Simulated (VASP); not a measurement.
# Si (a cell with a defect) in VASP: single point with LDA

Aim: the single point of Si (a cell with a defect) with LDA.

Program: VASP 6.6.1. These are calculated values, not measurements. Logs are shortened: lines on timing, memory, paths and dates and some standing lists are left out, and cuts for length are marked.

### 1 The cell of the first run

The cell holds a defect, 63 atoms: a = 10.860 Å, b = 10.860 Å, c = 10.860 Å, α = 90.00°, β = 90.00°, γ = 90.00°.

### 2 Single point, LDA, collinear spin, zero start

INCAR reads:

```
ALGO = Normal ; EDIFF = 1E-7
ENCUT = 520 ; ISIF = 2
ISMEAR = -1 ; ISPIN = 2
LASPH = True ; LCHARG = False
LORBIT = 11 ; LREAL = Auto
LWAVE = False ; MAGMOM = 0 0 0 0 0 0 0 0 0 0 0 0 0 0 0 0 0 0 0 0 0 0 0 0 0 0 0 0 0 0 0 0 0 0 0 0 0 0 0 0 0 0 0 0 0 0 0 0 0 0 0 0 0 0 0 0 0 0 0 0 0 0 0
NBANDS = 167 ; NELECT = 251.0
NELM = 150 ; PREC = Accurate
SIGMA = 0.05
```

KPOINTS reads:

```
k-points
0
Gamma
  1 1 1
```

POSCAR reads:

```
Si
1.0
   10.8600000000      0.0000000000      0.0000000000
    0.0000000000     10.8600000000      0.0000000000
    0.0000000000      0.0000000000     10.8600000000
Si
63
Direct
    0.4997267956     -0.0001650092      0.0003945672
    0.6254318600      0.1251707182      0.1249713628
    0.7502818600      0.2498040516      0.0001309392
    0.8763741252      0.3747872007      0.1247097606
    0.7498767956     -0.0001712707      0.2508031308
    0.8768518416      0.1248126151      0.3760249540
   -0.0084478821     -0.0086506446      0.0031159300
    0.1233232044      0.1230186924      0.1250167587
    0.2519328729      0.2516727440     -0.0000787293
    0.3835290976      0.3833305709      0.1218913444
    0.5147037753      0.5143162983     -0.0025622468
    0.6893006446      0.6859616022      0.0631643646
    0.8604965009      0.8600932781      0.1277700737
    0.2505301105      0.0009497238      0.2514826888
    0.3766701657      0.1280458564      0.3736436464
    0.5022417127      0.2536496317      0.2480058011
    0.6284086556      0.3840704420      0.3659094843
    0.7533639042      0.5152375691      0.2346785451
    0.8763426335      0.6252484346      0.3750839779
    0.4984771639      0.0008365562      0.4999493554
    0.6251125230      0.1236246777      0.6263532228
    0.7501780847      0.2522326888      0.4977093002
    0.8769714549      0.3739389503      0.6250016575
    0.7471946593     -0.0078403315      0.7578189687
    0.8733827808      0.1214594843      0.8768877532
    0.0004606814      0.4989196133      0.0003128913
    0.1254442910      0.6249865562      0.1249089319
    0.2500643646      0.7498394107      0.0000593002
    0.3754610497      0.8755297422      0.1245829650
    0.0011938306      0.2497635359      0.2519266114
    0.1283717311      0.3761455801      0.3737839779
    0.2537449355      0.5018307551      0.2481174033
    0.3832334254      0.6280418048      0.3669479742
    0.5142793738      0.7523578269      0.2360299263
    0.6256141805      0.8756125230      0.3750225599
   -0.0009589319     -0.0013600368      0.5030870166
    0.1252618785      0.1247799263      0.6251290976
    0.2504797422      0.2500012891      0.4998998158
    0.3766370166      0.3762511971      0.6218984346
    0.5022209024      0.5019187845      0.4963642726
    0.6254556169      0.6249468692      0.6247994475
    0.7502961326      0.7497806630      0.5001511050
    0.8733489871      0.8730322284      0.6285466851
    0.2471838858     -0.0014494475      0.7513781768
    0.3742966851      0.1247411602      0.8734440147
    0.4983593923      0.2499058011      0.7491552486
    0.6256039595      0.3748592081      0.8742131676
    0.7499245856      0.4989994475      0.7500131676
    0.8601674033      0.6219793738      0.8901778085
    0.0004280847      0.7496162983      0.2509082873
    0.1254059853      0.8769310313      0.3758162983
    0.0012561694      0.4981325967      0.5001138122
    0.1231182320      0.6249982505      0.6271629834
    0.2517104972      0.7500753223      0.4984904236
    0.3743383057      0.8766164825      0.6251279006
   -0.0009211786      0.2468632597      0.7512492634
    0.1254616943      0.3741031308      0.8730077348
    0.2505071823      0.4984570902      0.7489769797
    0.3754669429      0.6253664825      0.8743238490
    0.4996976059      0.7495816759      0.7500346225
    0.6229284530      0.8612430939      0.8886935543
   -0.0087188766      0.7468220994      0.7589033149
    0.1215461326      0.8729665746      0.8769901473
```

Potentials or basis: VASP PAW LDA potentials, release 64 (Si).

Launch:

```sh
$ cat potpaw_LDA.64/Si/POTCAR > POTCAR
$ mpirun -np 1 vasp_gam > vasp.out
```

OUTCAR:

```text
EDIFF = 1E-7
   ENCUT = 520
   ISIF = 2
   ISMEAR = -1
   ISPIN = 2
   LASPH = True
   LORBIT = 11
   LREAL = Auto
   NELECT = 251.0
   NELM = 150
   PREC = Accurate

 ion  position               nearest neighbor table
   1  0.500  1.000  0.000-  29 2.34  61 2.35   2 2.36  45 2.37
   2  0.625  0.125  0.125-   3 2.35  16 2.35   1 2.36   5 2.36
   3  0.750  0.250  0.000-   2 2.35  25 2.35  47 2.36   4 2.36
   4  0.876  0.375  0.125-  26 2.34  18 2.35   3 2.36  30 2.36
   5  0.750  1.000  0.251-  35 2.34  13 2.35   2 2.36   6 2.36
   6  0.877  0.125  0.376-  30 2.34  36 2.35  22 2.36   5 2.36
   7  0.992  0.991  0.003-  63 2.35  25 2.35   8 2.42  13 2.43
   8  0.123  0.123  0.125-  14 2.36  30 2.36   9 2.40   7 2.42
   9  0.252  0.252  1.000-  45 2.36  57 2.36   8 2.40  10 2.42
  10  0.384  0.383  0.122-  16 2.35  32 2.35   9 2.42  11 2.42
  11  0.515  0.514  0.997-  59 2.35  47 2.35  10 2.42  12 2.75
  12  0.689  0.686  0.063-  18 2.72  49 2.73  13 2.74  11 2.75  34 2.77  61 2.78
  13  0.860  0.860  0.128-   5 2.35  50 2.35   7 2.43  12 2.74
  14  0.251  0.001  0.251-  51 2.34  15 2.35   8 2.36  29 2.37
  15  0.377  0.128  0.374-  38 2.35  20 2.35  14 2.35  16 2.36
  16  0.502  0.254  0.248-  10 2.35   2 2.35  17 2.35  15 2.36
  17  0.628  0.384  0.366-  16 2.35  40 2.35  22 2.42  18 2.43
  18  0.753  0.515  0.235-  19 2.35   4 2.35  17 2.43  12 2.72
[... 43 lines left out ...]
  62  0.991  0.747  0.759-  63 2.35  43 2.35  53 2.42  49 2.43
  63  0.122  0.873  0.877-   7 2.35  28 2.35  62 2.35  44 2.36

  LATTYP: Found a simple cubic cell.
 ALAT       =    10.8600000000

  Lattice vectors:

 A1 = (  10.8600000000,   0.0000000000,   0.0000000000)
 A2 = (   0.0000000000,  10.8600000000,   0.0000000000)
 A3 = (   0.0000000000,   0.0000000000,  10.8600000000)

Analysis of symmetry for initial positions (statically):
=====================================================================
 Subroutine PRICEL returns:
 Original cell was already a primitive cell.

 Routine SETGRP: Setting up the symmetry group for a
 simple cubic supercell.

 Subroutine GETGRP returns: Found  1 space group operations
 (whereof  1 operations were pure point group operations)
 out of a pool of 48 trial point group operations.

The static configuration has the point symmetry C_1 .

Analysis of symmetry for dynamics (positions and initial velocities):
=====================================================================
 Subroutine PRICEL returns:
 Original cell was already a primitive cell.

 Routine SETGRP: Setting up the symmetry group for a
 simple cubic supercell.

 Subroutine GETGRP returns: Found  1 space group operations
 (whereof  1 operations were pure point group operations)
 out of a pool of 48 trial point group operations.

The dynamic configuration has the point symmetry C_1 .

Analysis of structural, dynamic, and magnetic symmetry:
=====================================================================
 Subroutine PRICEL returns:
 Original cell was already a primitive cell.

 Routine SETGRP: Setting up the symmetry group for a
 simple cubic supercell.

 Subroutine GETGRP returns: Found  1 space group operations
 (whereof  1 operations were pure point group operations)
 out of a pool of 48 trial point group operations.

The overall configuration has the point symmetry C_1 .

 Subroutine INISYM returns: Found  1 space group operations
 (whereof  1 operations are pure point group operations),
 and found     1 'primitive' translations

----------------------------------------------------------------------------------------

                                     Primitive cell

  volume of cell :    1280.8241

  direct lattice vectors                    reciprocal lattice vectors
    10.860000000  0.000000000  0.000000000     0.092081031  0.000000000  0.000000000
[... 180 lines left out ...]
   LSORBIT =      F    spin-orbit coupling
   LASPH  =      T    aspherical Exc in radial PAW
   ENCUT  =  520.0 eV  38.22 Ry    6.18 a.u.  20.19 20.19 20.19*2*pi/ulx,y,z
   NELM   =    150;   NELMIN=  2; NELMDL= -5     # of ELM steps
   EDIFF  = 0.1E-06   stopping-criterion for ELM
   LREAL  =      T    real-space projection
   EDIFFG = 0.1E-05   stopping-criterion for IOM
   NSW    =      0    number of steps for IOM
   IBRION =     -1    ionic relax: 0-MD 1-quasi-New 2-CG
   NFREE  =      0    steps in history (QN), initial steepest desc. (CG)
   ISIF   =      2    stress and relaxation
   ISYM   =      2    0-nonsym 1-usesym 2-fastsym
   POTIM  = 0.5000    time-step for ionic-motion
   TEBEG  =    0.0;   TEEND  =   0.0 temperature during run
   PSTRESS=    0.0 pullay stress
   NELECT =     251.0000    total number of electrons
   NUPDOWN=      -1.0000    fix difference up-down
   EMIN   =  10.00;   EMAX   =-10.00  energy-range for DOS
   EFERMI =   0.00;   METHOD = LEGACY
   ISMEAR =    -1;   SIGMA  =   0.05  broadening in eV -4-tet -1-fermi 0-gaus
   EFERMI_NEDOS =   21; number of points for ismear=-14 and -15
   IALGO  =     38    algorithm
   IMIX   =      4    mixing-type and parameters
     AMIX     =   0.40;   BMIX     =  1.00
     AMIX_MAG =   1.60;   BMIX_MAG =  1.00
  volume/ion in A,a.u.               =      20.33       137.20
  Fermi-wavevector in a.u.,A,eV,Ry     =   0.950903  1.796946 12.302614  0.904217
  Thomas-Fermi vector in A             =   2.079323
   LORBIT       =     11    0 simple, 1 ext, 2 COOP (PROOUT), +10 PAW based schemes
   GGA     = CA    functional components
   LHFCALC =     F    Hartree Fock is set to
   AEXX    =    0.0000 exact exchange contribution
   IVDW    =     0    specifies the selected vdW correction
   LEPSILON=     F    determine dielectric tensor
   LRPA    =     F    only Hartree local field effects (RPA)
 spin polarized calculation
  energy-cutoff  :      520.00
  volume of cell :     1280.82
 maximum number of plane-waves:     17229
 NGX is ok and might be reduce to    84

 number of electron     250.9999998 magnetization      -0.0000062

 number of electron     250.9999998 magnetization       0.0000021

 Free energy of the ion-electron system (eV)
  ---------------------------------------------------
  ext. energy  EPLUGINS =         0.00000000
  ---------------------------------------------------
  free energy    TOTEN  =      -371.09497322 eV

  energy without entropy =     -370.96904551  energy(sigma->0) =     -371.03200936

 E-fermi :   6.0090     XC(G=0):  -9.5371

 val. band max:        5.4156818741   @ k =   0.0000   0.0000   0.0000
 cond. band min:       6.0673633686   @ k =   0.0000   0.0000   0.0000
 fundamental gap:      0.6516814945
 Fermi energy:         6.0089736652

 spin component 1

 k-point     1 :       0.0000    0.0000    0.0000
  band No.  band energies     occupation
      1      -6.2179      1.00000
      2      -5.1779      1.00000
      3      -5.1777      1.00000
      4      -5.1446      1.00000
      5      -5.1445      1.00000
      6      -5.1039      1.00000
[... 129 lines left out ...]
    136       6.7229      0.00000
    137       6.7555      0.00000
 Fermi energy:         6.0089736652

 spin component 2

 k-point     1 :       0.0000    0.0000    0.0000
  band No.  band energies     occupation
      1      -6.2179      1.00000
      2      -5.1779      1.00000
      3      -5.1777      1.00000
      4      -5.1446      1.00000
      5      -5.1445      1.00000
      6      -5.1039      1.00000
[... 129 lines left out ...]
    136       6.7229      0.00000
    137       6.7555      0.00000
 [bands above 137 left out]

------------------------ aborting loop because EDIFF is reached ----------------------------------------

  FORCE on cell =-STRESS in cart. coord.  units (eV):
  Direction    XX          YY          ZZ          XY          YZ          ZX
  --------------------------------------------------------------------------------------
  -------------------------------------------------------------------------------------
  Total      -28.5595002    -28.5605538    -28.5569898     -4.3302148      4.2595200      4.2948233
  in kB      -35.7249566    -35.7262745    -35.7218163     -5.4166472      5.3282153      5.3723760
  external PRESSURE =     -35.7243491 kB  Pullay stress =       0.0000000 kB

 VOLUME and BASIS-vectors are now :
 -----------------------------------------------------------------------------
  energy-cutoff  :      520.00
  volume of cell :     1280.82
      direct lattice vectors                 reciprocal lattice vectors
    10.860000000  0.000000000  0.000000000     0.092081031  0.000000000  0.000000000
     0.000000000 10.860000000  0.000000000     0.000000000  0.092081031  0.000000000
     0.000000000  0.000000000 10.860000000     0.000000000  0.000000000  0.092081031

 POSITION                                       TOTAL-FORCE (eV/Angst)
 -----------------------------------------------------------------------------------
      5.42703     10.85821      0.00428        -0.005066      0.002549      0.003422
      6.79219      1.35935      1.35719        -0.003566     -0.001235     -0.000397
      8.14806      2.71287      0.00142         0.004263     -0.003641      0.001718
      9.51742      4.07019      1.35435         0.000448      0.000755     -0.002628
      8.14366     10.85814      2.72372        -0.002576      0.000683      0.003785
      9.52261      1.35546      4.08363         0.000579      0.000462     -0.000321
[... 55 lines left out ...]
     10.76531      8.11049      8.24169         0.002955     -0.007229     -0.002593
      1.31999      9.48042      9.52411         0.001577      0.002086     -0.001671
 -----------------------------------------------------------------------------------
    total drift:                                0.020418     -0.018623      0.000368

  FREE ENERGIE OF THE ION-ELECTRON SYSTEM (eV)
  ---------------------------------------------------
  free  energy   TOTEN  =      -371.0949732189 eV

  energy  without entropy=     -370.9690455088  energy(sigma->0) =     -371.03200936

 total charge

# of ion       s       p       d       tot
------------------------------------------
    1        0.748   0.956   0.000   1.705
    2        0.745   0.962   0.000   1.706
    3        0.745   0.962   0.000   1.706
    4        0.748   0.957   0.000   1.705
    5        0.748   0.957   0.000   1.705
    6        0.749   0.952   0.000   1.700
[... 55 lines left out ...]
   62        0.751   0.923   0.000   1.674
   63        0.746   0.958   0.000   1.704
--------------------------------------------------
tot         47.318  59.088   0.000 106.406

 magnetization (x)

# of ion       s       p       d       tot
------------------------------------------
    1        0.000   0.000   0.000   0.000
    2        0.000   0.000   0.000   0.000
    3        0.000   0.000   0.000   0.000
    4        0.000   0.000   0.000   0.000
    5        0.000  -0.000   0.000   0.000
    6        0.000  -0.000   0.000  -0.000
[... 55 lines left out ...]
   62       -0.000  -0.000   0.000  -0.000
   63       -0.000  -0.000   0.000  -0.000
--------------------------------------------------
tot         -0.000   0.000   0.000  -0.000
```

Wall time 16 min (1 thread of Intel Xeon Platinum 8259CL at 2.50GHz (Skylake/Cascade Lake), shared host); peak memory 0.89 GiB.

What came out:

```yaml
Free_energy: -371.0950 eV
Largest_force: 0.018 eV/Å
Net_moment: 0.00 μB per cell
Valence_electrons_inside_the_program's_atomic_spheres: Si 1.71, 1.70, 1.67, 1.68, 1.64, 1.49 (each value once)
```

Forces on the atoms (eV/Å):
```
Si  -0.005  0.003  0.003
Si  -0.004 -0.001  0.000
Si   0.004 -0.004  0.002
Si   0.000  0.001 -0.003
Si  -0.003  0.001  0.004
Si   0.001  0.000  0.000
Si   0.002  0.002  0.005
Si  -0.001  0.000 -0.003
Si   0.000 -0.001  0.004
Si   0.001  0.001  0.000
Si   0.006  0.002  0.001
Si  -0.016  0.007  0.001
Si   0.007  0.005 -0.007
Si  -0.001 -0.002 -0.001
Si  -0.001  0.000 -0.001
Si  -0.001  0.001  0.001
Si   0.004  0.001 -0.001
Si  -0.001 -0.007  0.007
Si   0.001  0.002  0.000
Si   0.004 -0.002  0.000
Si   0.001 -0.002  0.002
Si  -0.002  0.000  0.001
Si   0.000 -0.001 -0.001
Si  -0.002  0.000  0.000
Si   0.001  0.003 -0.002
Si  -0.001  0.002  0.001
Si  -0.004  0.001  0.000
Si   0.002 -0.006  0.002
Si  -0.004  0.003 -0.001
Si  -0.001  0.001 -0.002
Si  -0.003  0.001 -0.001
Si  -0.001 -0.001  0.001
Si   0.001 -0.002 -0.002
Si   0.010 -0.001 -0.008
Si   0.000  0.001  0.003
Si  -0.004 -0.002  0.003
Si  -0.003  0.003 -0.002
Si   0.003  0.000 -0.001
Si  -0.001  0.001  0.000
Si  -0.001 -0.001 -0.001
Si  -0.004  0.001  0.002
Si   0.004 -0.002  0.003
Si   0.000  0.002 -0.003
Si  -0.004 -0.003  0.003
Si   0.001  0.000 -0.003
Si   0.005  0.001  0.001
Si   0.001 -0.003 -0.002
Si  -0.002 -0.002  0.000
Si   0.010  0.006 -0.007
Si   0.000  0.000  0.000
Si   0.000 -0.002  0.002
Si  -0.002  0.002 -0.001
Si   0.000  0.004 -0.001
Si  -0.001 -0.003  0.001
Si   0.000  0.001  0.000
Si  -0.004 -0.002  0.003
Si   0.000 -0.003  0.002
Si  -0.001  0.003  0.003
Si  -0.003  0.002 -0.003
Si  -0.004 -0.004 -0.003
Si   0.006 -0.007  0.006
Si   0.003 -0.007 -0.003
Si   0.002  0.002 -0.002
```

Levels at points of the mesh, in eV from the Fermi level:
Spin up:
```
           k point  band 123  band 124  band 125  band 126  band 127  band 128
(0.00, 0.00, 0.00)     -0.84     -0.84     -0.59      0.06      0.06      0.23
```
Spin down:
```
           k point  band 121  band 122  band 123  band 124  band 125  band 126  band 127  band 128  band 129  band 130
(0.00, 0.00, 0.00)     -1.26     -1.26     -0.84     -0.84     -0.59      0.06      0.06      0.23      0.24      0.24
```

Caveat: the k points lie up to 0.58 Å⁻¹ apart; the cell carries a net charge on a neutralising background, which shifts energy and pressure; the cell is charged against a uniform background, so pressure and absolute levels hang on convention; no moment was typed at the start, so none could form.
